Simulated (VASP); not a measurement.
## SnTe2: single point with r2SCAN

The system is SnTe2.

```
Sn Te
1.0
     2.08831    1.20569    6.29096
    -2.08831    1.20569    6.29096
     0.00000   -2.41137    6.29096
Sn Te
1 2
Direct
  0.01398 0.99666 0.99229
  0.19228 0.25114 0.29916
  0.79471 0.75196 0.70801
```

```json
{
  "Program": "VASP 6.6.1",
  "Task": "single point",
  "Functional": "r2SCAN",
  "Potentials or basis": "VASP PAW PBE potentials, release 64 (Sn_d, Te)",
  "Cutoff": "520 eV",
  "k mesh": "4 × 4 × 4",
  "Occupations": "fermi-dirac, width 0.19 eV",
  "Spin": "no spin polarisation",
  "Dipole correction": "no",
  "Further INCAR settings": "ALGO = Normal; EDIFF = 1e-06; NBANDS = 20"
}
```

The pressure is 5.1 GPa. The largest force is 1.413 eV/Å and the band gap on the k mesh is zero (bands 13 and 14 overlap by 0.40 eV).

Forces on the atoms (eV/Å):
```
Sn  -0.025 -0.204 -0.066
Te   0.285  0.861 -1.084
Te  -0.259 -0.657  1.150
```

Stress tensor (GPa, compression positive):
```
 2.67 -1.29 -1.61
-1.29  5.99 -3.35
-1.61 -3.35  6.74
```

Levels at points of the mesh, in eV from the Fermi level:
```
           k point  band 9  band 10  band 11  band 12  band 13  band 14  band 15  band 16  band 17  band 18
(0.00, 0.00, 0.00)   -1.89    -1.02    -1.01    -0.60     0.09     0.18     1.89     2.56     3.91     6.57
(0.50, 0.00, 0.00)   -4.91    -3.31    -2.45    -2.41    -1.39     0.04     2.51     5.17     5.92     6.65
(0.00, 0.50, 0.00)   -4.83    -3.41    -2.67    -2.18    -1.31     0.52     2.36     5.34     6.00     6.81
(0.00, 0.00, 0.50)   -4.70    -3.64    -2.92    -1.72    -1.17     0.52     2.74     5.28     5.69     7.26
(0.50, 0.50, 0.00)   -5.31    -3.24    -2.52    -1.37    -0.49     0.51     3.30     3.77     4.44     5.12
(0.50, 0.00, 0.50)   -5.34    -3.35    -2.37    -1.28    -0.30     0.07     2.63     3.99     4.74     4.91
(0.00, 0.50, 0.50)   -5.25    -3.55    -2.31    -1.19    -0.58    -0.16     2.79     4.10     4.18     4.63
(0.50, 0.50, 0.50)   -2.58    -2.10    -1.02    -0.64    -0.53     1.48     2.07     2.67     3.67     6.48
```

Run time: 5.6 min on 1 thread of Intel(R) Xeon(R) Platinum 8488C (Sapphire Rapids) (shared host), peak memory 0.41 GiB.

Caveat: the k points lie up to 0.44 Å⁻¹ apart; semilocal functionals underestimate gaps, so a narrow gap can read as zero; the PAW data sets were made with another functional, which shifts forces and pressure a little; spin-orbit coupling is left out, which moves the levels of the heavy elements.
